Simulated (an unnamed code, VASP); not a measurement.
## Two plane-wave programs on Lu

Contents of POSCAR:

```
Lu
1.0
   -1.9541071088      1.9541071088      1.9541071088
    1.9541071088     -1.9541071088      1.9541071088
    1.9541071088      1.9541071088     -1.9541071088
Lu
1
Direct
    0.0000000000      0.0000000000      0.0000000000
```

INCAR.step1

```
SYSTEM = Lu
PREC = Accurate ; ENCUT = 600
ISMEAR = -1 ; SIGMA = 0.05
LREAL = .False. ; LASPH = .True.
NELM = 100 ; GGA = PE
ALGO = Normal ; EDIFF = 1E-4
LWAVE = .True. ; LCHARG = .False.
```

Contents of INCAR.step2:

```
SYSTEM = Lu
PREC = Accurate ; ENCUT = 600
EDIFF = 1E-7 ; ISMEAR = -1
SIGMA = 0.05 ; LREAL = .False.
LASPH = .True. ; NELM = 100
ALGO = Normal ; ISIF = 3
LWAVE = .False. ; LCHARG = .False.
METAGGA = R2SCAN ; LMIXTAU = .True.
IVDW = 13 ; VDW_S6 = 1.0
VDW_S8 = 0.6018749 ; VDW_A1 = 0.51559235
VDW_A2 = 5.77342911 ; IBRION = 2
NSW = 60 ; EDIFFG = -0.01
ISTART = 1
```

File KPOINTS:

```
regular mesh
0
Gamma
  10 10 10
  0 0 0
```

input.yaml

```yaml
crystal:
  lattice:
    - [-1.9541071088, 1.9541071088, 1.9541071088]
    - [1.9541071088, -1.9541071088, 1.9541071088]
    - [1.9541071088, 1.9541071088, -1.9541071088]
  atoms:
    - { symbol: Lu, position: [0.0, 0.0, 0.0] }
hamiltonian:
  xc: r2scan
  pseudopotentials: { kind: paw }
  dispersion: d4
kpoints:
  mp_grid: { grid: [10, 10, 10] }
scf:
  occupations: { method: fermi_dirac, width: 0.05 }
output:
  forces: true
  stress: true
  eigenvalues: true
relax:
  f_tol: 0.01
  max_steps: 40
  cell: { stress_tol: 0.05 }
```

Alike in both runs: task relaxation of cell and atoms; functional r2SCAN; dispersion D4; k mesh 10 × 10 × 10; occupations fermi-dirac, width 0.05 eV; no spin polarisation.

|  | VASP | unnamed code |
| --- | --- | --- |
| version | VASP 6.6.1 | unnamed code |
| potentials or method | VASP PAW PBE potentials, release 64 (Lu) | unnamed-code PAW |
| plane-wave cutoff (eV) | 600 | 500 |
| valence electrons in the cell | 25 | 25 |

```csv
,VASP,unnamed code,unnamed code less VASP
"gap on the k mesh at the Fermi level, each at its own relaxed structure (eV)",none,none,-
relaxed volume (Å³/atom),29.43,29.30,-0.132
relaxed length of the cell vector where the two differ most in proportion (Å),3.369,3.364,-0.0050
```

VASP's potentials were made for PBE, not for r2SCAN. A gap of «none» marks a metal or a gap that the smearing closes.

Spin-orbit coupling is off throughout. Noted on the unnamed code's run: the plane-wave basis is chosen anew once the cell has moved, so the energies of steps on either side of that aren't comparable.

How long it took:

- unnamed code: 6.1 s of wall time on 2 threads of an Intel Xeon Platinum 8488C (Sapphire Rapids), started by `dft run input.yaml --threads 2 --pin off --max-ram 5632MiB --backend cpu --events-out ev --progress --plain --runs-dir out`.

Each time is that of a single run on a host shared with other jobs, which can slow it. The unnamed code's time covers its whole relaxation, of 3 steps. The unnamed code was a development build.
